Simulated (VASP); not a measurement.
# LiSi8O16 (a cell with a defect) in VASP: a series of runs

Runs on LiSi8O16 (a cell with a defect). Level: PBE. Tasks: relaxation of the atoms.

Program: VASP 6.6.1. These are calculated values, not measurements. Logs are shortened: lines on timing, memory, paths and dates and some standing lists are left out, and cuts for length are marked.

### 1 The cell of the first run

The cell holds a defect, 25 atoms: a = 8.726 Å, b = 8.726 Å, c = 7.186 Å, α = 65.69°, β = 65.69°, γ = 48.63°.

### 2 Relaxation of the atoms, PBE

The input, INCAR:

```
PREC     = Accurate       # precision mode
ENCUT    = 520            # plane-wave cutoff, eV
EDIFF    = 1E-7           # SCF threshold, eV
ISMEAR   = -1             # smearing method
SIGMA    = 0.01           # smearing width, eV
LREAL    = Auto         
LASPH    = True           # aspherical terms in the spheres
NELM     = 80             # most SCF steps
ALGO     = Normal         # electronic algorithm
ISIF     = 2              # what is computed and relaxed
LWAVE    = False          # write WAVECAR
LCHARG   = False          # write CHGCAR
GGA      = PE             # functional
IBRION   = 2              # ionic algorithm
NSW      = 90             # ionic steps
EDIFFG   = -0.02          # ionic threshold
NELECT   = 130.0
```

The input, KPOINTS:

```
regular mesh
0
Gamma
  1 1 1
```

The input, POSCAR:

```
LiSi8O16
1.0
    0.0000000000      5.0813926900      7.0944098900
    5.0813926900      0.0000000000      7.0944098900
    5.0813926900      5.0813926900      0.0000000000
Si O Li
8 16 1
Direct
    0.2500000000      0.2500000000      0.4557663000
    0.7500000000      0.7500000000      0.9557663000
    0.0807663000      0.6692337000      0.1250000000
    0.5807663000      0.1692337000      0.6250000000
    0.4192337000      0.8307663000      0.3750000000
    0.9192337000      0.3307663000      0.8750000000
    0.0000000000      0.0000000000      0.2942337000
    0.5000000000      0.5000000000      0.7942337000
    0.0892867300      0.2360795200      0.6696805100
    0.5892867300      0.7360795200      0.1696805100
    0.4860795200      0.3392867300      0.7549532500
    0.9860795200      0.8392867300      0.2549532500
    0.4107132700      0.2639204800      0.4950467500
    0.9107132700      0.7639204800      0.9950467500
    0.2053194900      0.8700467500      0.3889204800
    0.7053194900      0.3700467500      0.8889204800
    0.0139204800      0.1607132700      0.0803194900
    0.5139204800      0.6607132700      0.5803194900
    0.3799532500      0.0446805100      0.3610795200
    0.8799532500      0.5446805100      0.8610795200
    0.2946805100      0.6299532500      0.9642867300
    0.7946805100      0.1299532500      0.4642867300
    0.1200467500      0.4553194900      0.2857132700
    0.6200467500      0.9553194900      0.7857132700
    0.0000000000      0.0000000000      0.7179560000
```

Potentials or basis: VASP PAW PBE potentials, release 64 (Si, O, Li_sv).

Run with:

```
$ cat potpaw_PBE.64/Si/POTCAR potpaw_PBE.64/O/POTCAR potpaw_PBE.64/Li_sv/POTCAR > POTCAR
$ mpirun -np 1 vasp_gam > vasp.out
```

OUTCAR:

```text
PREC = Accurate
   ENCUT = 520
   EDIFF = 1E-7
   ISMEAR = -1
   LREAL = Auto
   LASPH = True
   NELM = 80
   ISIF = 2
   GGA = PE
   IBRION = 2
   NSW = 90
   EDIFFG = -0.02
   NELECT = 130.0

 ion  position               nearest neighbor table
   1  0.250  0.250  0.456-  13 1.63   9 1.63  19 1.63  23 1.63   5 3.13   6 3.13   3 3.13   4 3.13

   2  0.750  0.750  0.956-  14 1.63  10 1.63  20 1.63  24 1.63   5 3.13   6 3.13   3 3.13   4 3.13

   3  0.081  0.669  0.125-  21 1.63  23 1.63  12 1.63  14 1.63   1 3.13   2 3.13   7 3.13   8 3.13

   4  0.581  0.169  0.625-  22 1.63  24 1.63  11 1.63  13 1.63   1 3.13   2 3.13   7 3.13   8 3.13

   5  0.419  0.831  0.375-  15 1.63  19 1.63  18 1.63  10 1.63   1 3.13   2 3.13   7 3.13   8 3.13

   6  0.919  0.331  0.875-  16 1.63  20 1.63  17 1.63   9 1.63   1 3.13   2 3.13   7 3.13   8 3.13
[... 5 lines left out ...]
   9  0.089  0.236  0.670-   1 1.63   6 1.63
  10  0.589  0.736  0.170-   2 1.63   5 1.63
  11  0.486  0.339  0.755-   8 1.63   4 1.63
  12  0.986  0.839  0.255-   7 1.63   3 1.63
  13  0.411  0.264  0.495-   1 1.63   4 1.63
  14  0.911  0.764  0.995-   2 1.63   3 1.63
[... 8 lines left out ...]
  23  0.120  0.455  0.286-   3 1.63   1 1.63
  24  0.620  0.955  0.786-   4 1.63   2 1.63
  25  0.000  0.000  0.718-

  LATTYP: Found a body centered tetragonal cell.
 ALAT       =     7.1861744579
 C/A-ratio  =     1.9744608015

  Lattice vectors:

 A1 = (  -5.0813926900,   0.0000000000,   7.0944098900)
 A2 = (   5.0813926900,   0.0000000000,   7.0944098900)
 A3 = (   0.0000000000,   5.0813926900,  -7.0944098900)

Analysis of symmetry for initial positions (statically):
=====================================================================
 Subroutine PRICEL returns:
 Original cell was already a primitive cell.

 Routine SETGRP: Setting up the symmetry group for a
 body centered tetragonal supercell.

 Subroutine GETGRP returns: Found  2 space group operations
 (whereof  2 operations were pure point group operations)
 out of a pool of 16 trial point group operations.

The static configuration has the point symmetry C_2 .

Analysis of symmetry for dynamics (positions and initial velocities):
=====================================================================
 Subroutine PRICEL returns:
 Original cell was already a primitive cell.

 Routine SETGRP: Setting up the symmetry group for a
 body centered tetragonal supercell.

 Subroutine GETGRP returns: Found  2 space group operations
 (whereof  2 operations were pure point group operations)
 out of a pool of 16 trial point group operations.

The dynamic configuration has the point symmetry C_2 .

 Subroutine INISYM returns: Found  2 space group operations
 (whereof  2 operations are pure point group operations),
 and found     1 'primitive' translations

----------------------------------------------------------------------------------------

                                     Primitive cell

  volume of cell :     366.3632

  direct lattice vectors                    reciprocal lattice vectors
     0.000000000  5.081392690  7.094409890    -0.098398221  0.098398221  0.070478025
     5.081392690  0.000000000  7.094409890     0.098398221 -0.098398221  0.070478025
     5.081392690  5.081392690  0.000000000     0.098398221  0.098398221 -0.070478025

  length of vectors
     8.726465685  8.726465685  7.186174458     0.155985806  0.155985806  0.155985806

  position of ions in fractional coordinates (direct lattice)
     0.250000000  0.250000000  0.455766300
     0.750000000  0.750000000  0.955766300
     0.080766300  0.669233700  0.125000000
     0.580766300  0.169233700  0.625000000
     0.419233700  0.830766300  0.375000000
     0.919233700  0.330766300  0.875000000
[... 17 lines left out ...]
     0.620046750  0.955319490  0.785713270
     0.000000000  0.000000000  0.717956000

  ion indices of the primitive-cell ions
   primitive index   ion index
                 1           1
                 2           2
                 3           3
                 4           4
[... 48 lines left out ...]
   LRPA    =     F    only Hartree local field effects (RPA)
 conjugate gradient relaxation of ions
 non-spin polarized calculation
  energy-cutoff  :      520.00
  volume of cell :      366.36
 maximum number of plane-waves:      4932
 NGX is ok and might be reduce to    70

--------------------------------------- Ionic step        1  -------------------------------------------

 number of electron     129.9999989 magnetization

 Free energy of the ion-electron system (eV)
  ---------------------------------------------------
  ext. energy  EPLUGINS =         0.00000000
  ---------------------------------------------------
  free energy    TOTEN  =      -195.59466965 eV

  energy without entropy =     -195.59466965  energy(sigma->0) =     -195.59466965

------------------------ aborting loop because EDIFF is reached ----------------------------------------

  FORCE on cell =-STRESS in cart. coord.  units (eV):
  Direction    XX          YY          ZZ          XY          YZ          ZX
  --------------------------------------------------------------------------------------
  -------------------------------------------------------------------------------------
  Total       -6.1476507     -6.1476507     -6.3738716      0.0416912      1.3166904     -1.3166903
  in kB      -26.8848721    -26.8848721    -27.8741802      0.1823239      5.7581431     -5.7581428
  external PRESSURE =     -27.2146415 kB  Pullay stress =       0.0000000 kB
[... 158 lines left out ...]
  FREE ENERGIE OF THE ION-ELECTRON SYSTEM (eV)
  ---------------------------------------------------
  free  energy   TOTEN  =      -195.7612041309 eV

  energy  without entropy=     -195.7612041309  energy(sigma->0) =     -195.76120413

[... ionic steps 4 to 35 ...]

--------------------------------------- Ionic step       36  -------------------------------------------

 number of electron     129.9999989 magnetization

------------------------ aborting loop because EDIFF is reached ----------------------------------------

  FORCE on cell =-STRESS in cart. coord.  units (eV):
  Direction    XX          YY          ZZ          XY          YZ          ZX
  --------------------------------------------------------------------------------------
  -------------------------------------------------------------------------------------
  Total       -9.1972801     -9.1972801     -9.8267687     -0.1189552     -0.5153452      0.5153452
  in kB      -40.2214946    -40.2214946    -42.9743709     -0.5202141     -2.2537049      2.2537049
  external PRESSURE =     -41.1391200 kB  Pullay stress =       0.0000000 kB
[... 103 lines left out ...]
  energy  without entropy=     -195.9835183544  energy(sigma->0) =     -195.98351835

--------------------------------------- Ionic step       38  -------------------------------------------

 number of electron     129.9999989 magnetization

 Free energy of the ion-electron system (eV)
  ---------------------------------------------------
  ext. energy  EPLUGINS =         0.00000000
  ---------------------------------------------------
  free energy    TOTEN  =      -195.98359695 eV

  energy without entropy =     -195.98359695  energy(sigma->0) =     -195.98359695

 E-fermi :   0.3367     XC(G=0):  -8.1993

 val. band max:       -0.0511603195   @ k =   0.0000   0.0000   0.0000
 cond. band min:       5.2908495427   @ k =   0.0000   0.0000   0.0000
 fundamental gap:      5.3420098622
 Fermi energy:         0.3366508370

 k-point     1 :       0.0000    0.0000    0.0000
  band No.  band energies     occupation
      1     -44.0951      2.00000
      2     -19.3427      2.00000
      3     -18.6026      2.00000
      4     -18.4904      2.00000
      5     -18.4459      2.00000
      6     -18.4349      2.00000
[... 69 lines left out ...]
     76       9.2197      0.00000
     77       9.2891      0.00000
 [bands above 77 left out]

------------------------ aborting loop because EDIFF is reached ----------------------------------------

  FORCE on cell =-STRESS in cart. coord.  units (eV):
  Direction    XX          YY          ZZ          XY          YZ          ZX
  --------------------------------------------------------------------------------------
  -------------------------------------------------------------------------------------
  Total       -9.1744820     -9.1744820     -9.8149901     -0.1107252     -0.5049746      0.5049746
  in kB      -40.1217942    -40.1217942    -42.9228607     -0.4842226     -2.2083522      2.2083524
  external PRESSURE =     -41.0554830 kB  Pullay stress =       0.0000000 kB
[... 40 lines left out ...]
  FREE ENERGIE OF THE ION-ELECTRON SYSTEM (eV)
  ---------------------------------------------------
  free  energy   TOTEN  =      -195.9835969536 eV

  energy  without entropy=     -195.9835969536  energy(sigma->0) =     -195.98359695

 reached required accuracy - stopping structural energy minimisation
```

It took 23 min on 1 thread of Intel Xeon Platinum 8488C (Sapphire Rapids), shared host; peak memory 0.6 GiB.

What came out:

```
Free energy                  : -195.9836 eV
Energy gained by relaxing    : 15.6 meV/atom
Ionic steps                  : 38
Largest force after relaxing : 0.015 eV/Å
```

Forces on the atoms (eV/Å):
```
Si  -0.009 -0.002  0.005
Si  -0.002 -0.009 -0.005
Si   0.002  0.008 -0.003
Si  -0.002  0.002 -0.002
Si   0.002 -0.002  0.002
Si   0.008  0.002  0.003
Si  -0.002 -0.002  0.000
Si   0.001  0.001  0.000
O   -0.007 -0.001  0.005
O    0.003  0.000 -0.005
O   -0.001  0.001 -0.007
O    0.000 -0.004 -0.006
O    0.000  0.003  0.005
O   -0.001 -0.007 -0.005
O    0.003 -0.001 -0.003
O    0.006  0.001  0.005
O   -0.004  0.000  0.006
O    0.001 -0.001  0.007
O   -0.011  0.009  0.003
O    0.004 -0.007  0.006
O    0.001  0.006 -0.005
O   -0.001  0.003  0.003
O   -0.007  0.004 -0.006
O    0.009 -0.011 -0.003
Li   0.006  0.006  0.000
```

The path:
```tsv
step	energy change (eV)	largest force (eV/Å)	pressure (GPa)
1	0.0000	1.4534	-2.72
2	0.2634	3.0913	-2.56
3	-0.1665	0.7268	-2.82
4	-0.2205	0.9421	-3.21
5	-0.2273	0.6803	-3.13
6	-0.2854	0.3403	-3.47
7	-0.3016	0.3169	-3.77
8	-0.3159	0.2492	-3.88
9	-0.3191	0.2420	-3.96
10	-0.3297	0.2451	-4.05
11	-0.3311	0.2467	-4.09
12	-0.3414	0.2363	-4.16
13	-0.3450	0.3370	-4.24
14	-0.3524	0.2977	-4.30
15	-0.3655	0.2251	-4.48
16	-0.3668	0.2280	-4.56
17	-0.3702	0.1505	-4.60
18	-0.3709	0.1644	-4.62
19	-0.3743	0.1291	-4.63
20	-0.3784	0.1833	-4.67
21	-0.3809	0.1132	-4.67
22	-0.3818	0.0950	-4.67
23	-0.3825	0.0862	-4.65
24	-0.3838	0.0957	-4.58
25	-0.3847	0.0648	-4.55
26	-0.3859	0.0755	-4.46
27	-0.3860	0.0944	-4.44
28	-0.3866	0.0719	-4.39
29	-0.3871	0.0518	-4.32
30	-0.3871	0.0662	-4.29
31	-0.3877	0.0496	-4.25
32	-0.3879	0.0512	-4.21
33	-0.3879	0.0572	-4.20
34	-0.3884	0.0486	-4.16
35	-0.3885	0.0522	-4.13
36	-0.3888	0.0202	-4.11
37	-0.3888	0.0268	-4.11
38	-0.3889	0.0146	-4.11
```

Final structure:
```xyz
25
Lattice="0.0000 5.0814 7.0944 5.0814 0.0000 7.0944 5.0814 5.0814 0.0000" Properties=species:S:1:pos:R:3 pbc="T T T"
Si    3.5826    3.5803    3.5462
Si    8.6617    8.6640   10.6426
Si    4.0387    1.0526    5.3125
Si    4.0646    6.1199    5.2752
Si    6.1199    4.0646    8.9136
Si    6.1340    9.1201    8.8763
Si    1.5041    1.5041    0.0000
Si    6.5778    6.5778    7.0944
O     4.5543    3.8564    2.2333
O     4.5881    3.8790    9.3991
O     5.5664    6.3145    5.8512
O     5.5534    6.3425   12.9702
O     3.8790    4.5881    4.7898
O     8.9378    9.6357   11.9556
O     6.5623    3.0537    7.6713
O     6.3480    8.1054    7.6157
O     1.2611    0.4720    1.2186
O     6.3145    5.5664    8.3376
O     2.0495    3.7823    3.0550
O     7.1275    8.8584   10.1284
O     8.1054    6.3480    6.5731
O     3.0537    6.5623    6.5175
O     3.7771    2.0461    4.0604
O     8.8637    7.1309   11.1339
Li    3.4579    8.5393    7.0944
```

Levels at points of the mesh, in eV from the Fermi level:
```
           k point  band 63  band 64  band 65  band 66  band 67  band 68
(0.00, 0.00, 0.00)    -0.71    -0.64    -0.39     4.95     7.78     7.93
```

Caveat: the k points lie up to 0.98 Å⁻¹ apart, too coarse for converged energies, forces and pressures; the cell carries a net charge on a neutralising background, which shifts energy and pressure; the cell is charged against a uniform background, so pressure and absolute levels hang on convention; the cutoff is under 1.25 times the usual one of these potentials, so pressure, stress and relaxed cells hold a basis-set (Pulay) error.

### 3 Relaxation of the atoms, PBE

The input, INCAR:

```
PREC = Accurate
ENCUT = 520
EDIFF = 1E-6
ISMEAR = -1
SIGMA = 0.01
LREAL = Auto
LASPH = T
NELM = 100
ALGO = Normal
ISIF = 2
LWAVE = F
LCHARG = F
GGA = PE
IBRION = 2
NSW = 90
EDIFFG = -0.02
NELECT = 130.0
```

KPOINTS is that of step 2.

The input, POSCAR:

```
LiSi8O16
1.0
    0.0000000000      5.0813926900      7.0944098900
    5.0813926900      0.0000000000      7.0944098900
    5.0813926900      5.0813926900      0.0000000000
Si O Li
8 16 1
Direct
    0.2500000000      0.2500000000      0.4557663000
    0.7464100900      0.7492208600      0.9584932800
    0.0825086800      0.6652676500      0.1260232100
    0.5807663000      0.1692337000      0.6250000000
    0.4259078300      0.8277587300      0.3780808200
    0.9192337000      0.3307663000      0.8750000000
    0.0000000000      0.0000000000      0.2942337000
    0.5000000000      0.5000000000      0.7942337000
    0.0892867300      0.2360795200      0.6696805100
    0.5949637900      0.7276229100      0.1765874000
    0.4860795200      0.3392867300      0.7549532500
    0.9923756200      0.8371351200      0.2504917100
    0.4165376900      0.2615606500      0.4894474600
    0.9140953100      0.7702763900      0.9814069800
    0.2053194900      0.8700467500      0.3889204800
    0.7053194900      0.3700467500      0.8889204800
    0.0084994000      0.1650479300      0.0907402400
    0.5139204800      0.6607132700      0.5803194900
    0.3799532500      0.0446805100      0.3610795200
    0.8812225500      0.5453289500      0.8604092800
    0.2875639800      0.6371505400      0.9508861400
    0.7946805100      0.1299532500      0.4642867300
    0.1182080900      0.4549115900      0.2873958700
    0.6071475000      0.9579119100      0.7976434500
   -0.1570440000      0.4070440000      0.3750000000
```

Potentials or basis: VASP PAW PBE potentials, release 64 (Si, O, Li_sv).

Run with:

```
$ cat potpaw_PBE.64/Si/POTCAR potpaw_PBE.64/O/POTCAR potpaw_PBE.64/Li_sv/POTCAR > POTCAR
$ mpirun -np 1 vasp_gam > vasp.out
```

Wall time 23 min (1 thread of Intel Xeon Platinum 8488C (Sapphire Rapids), shared host); peak memory 0.62 GiB.

Results (log left out):

```
Free energy                  : -195.9840 eV
Energy gained by relaxing    : 27.2 meV/atom
Ionic steps                  : 48
Largest force after relaxing : 0.013 eV/Å
```

Forces on the atoms (eV/Å):
```
Si  -0.004  0.000 -0.003
Si  -0.002 -0.006  0.001
Si  -0.007  0.001  0.004
Si   0.003 -0.002 -0.003
Si   0.003  0.005 -0.001
Si  -0.008 -0.001 -0.004
Si  -0.001  0.001  0.006
Si   0.002 -0.004 -0.003
O    0.002  0.002 -0.003
O    0.006  0.004  0.005
O   -0.001  0.001 -0.008
O    0.004  0.003 -0.002
O   -0.006  0.001  0.000
O   -0.005 -0.004  0.002
O    0.002 -0.010 -0.008
O   -0.004  0.002  0.002
O   -0.002  0.002  0.001
O    0.004 -0.009  0.002
O    0.001  0.008  0.002
O    0.002  0.006  0.003
O    0.009 -0.004 -0.003
O   -0.003 -0.004  0.005
O    0.000  0.001  0.003
O   -0.004  0.002 -0.001
Li   0.010  0.006  0.002
```

The path:
```csv
step,energy change (eV),largest force (eV/Å),pressure (GPa)
1,0.0000,3.2709,-3.15
3,-0.4284,0.8724,-3.36
5,-0.4960,0.6083,-3.45
7,-0.5679,0.5008,-3.74
9,-0.5958,0.3422,-3.91
11,-0.6160,0.3276,-4.06
13,-0.6255,0.3211,-4.14
15,-0.6449,0.5330,-4.34
17,-0.6577,0.1967,-4.50
19,-0.6632,0.2100,-4.51
21,-0.6691,0.1509,-4.53
23,-0.6712,0.1023,-4.52
25,-0.6726,0.0763,-4.50
27,-0.6743,0.1089,-4.43
29,-0.6753,0.1693,-4.25
31,-0.6767,0.0570,-4.30
33,-0.6775,0.0833,-4.23
35,-0.6781,0.0382,-4.19
37,-0.6784,0.0353,-4.18
39,-0.6787,0.0222,-4.17
41,-0.6788,0.0201,-4.16
43,-0.6790,0.0218,-4.16
45,-0.6790,0.0297,-4.16
47,-0.6791,0.0244,-4.16
48,-0.6792,0.0130,-4.16
```

Final structure:
```cif
data_structure
_symmetry_space_group_name_H-M 'P 1'
_symmetry_Int_Tables_number 1
_cell_length_a 8.7265
_cell_length_b 8.7265
_cell_length_c 7.1862
_cell_angle_alpha 65.685
_cell_angle_beta 65.685
_cell_angle_gamma 48.629
_cell_volume 366.36
loop_
_atom_site_label
_atom_site_type_symbol
_atom_site_fract_x
_atom_site_fract_y
_atom_site_fract_z
_atom_site_occupancy
Si1 Si 0.25163 0.24970 0.45564 1
Si2 Si 0.75498 0.75127 0.94891 1
Si3 Si 0.07973 0.67017 0.12487 1
Si4 Si 0.57948 0.17038 0.62511 1
Si5 Si 0.42106 0.82886 0.37502 1
Si6 Si 0.91950 0.33045 0.87531 1
Si7 Si 0.00027 0.99824 0.29479 1
Si8 Si 0.49927 0.49451 0.80087 1
O1 O 0.08560 0.23837 0.66659 1
O2 O 0.61256 0.71891 0.18001 1
O3 O 0.48272 0.33675 0.76043 1
O4 O 0.98338 0.83931 0.25768 1
O5 O 0.41241 0.26580 0.49000 1
O6 O 0.91512 0.76557 0.98794 1
O7 O 0.21035 0.86743 0.38274 1
O8 O 0.70731 0.36702 0.88851 1
O9 O 0.00901 0.16765 0.08621 1
O10 O 0.53067 0.63857 0.57073 1
O11 O 0.38028 0.04121 0.36585 1
O12 O 0.88021 0.54467 0.85980 1
O13 O 0.29647 0.62853 0.96838 1
O14 O 0.79585 0.13823 0.46545 1
O15 O 0.10892 0.45546 0.28712 1
O16 O 0.61869 0.95530 0.78380 1
Li1 Li 0.80749 0.44468 0.37323 1
```

Levels at points of the mesh, in eV from the Fermi level:
```tsv
k point	band 61	band 62	band 63	band 64	band 65	band 66	band 67	band 68	band 69	band 70
(0.00, 0.00, 0.00)	-0.97	-0.96	-0.71	-0.64	-0.39	4.95	7.78	7.93	8.11	8.19
```

Caveat: the k points lie up to 0.98 Å⁻¹ apart, too coarse for converged energies, forces and pressures; the cell carries a net charge on a neutralising background, which shifts energy and pressure; the cell is charged against a uniform background, so pressure and absolute levels hang on convention; the cutoff is under 1.25 times the usual one of these potentials, so pressure, stress and relaxed cells hold a basis-set (Pulay) error.
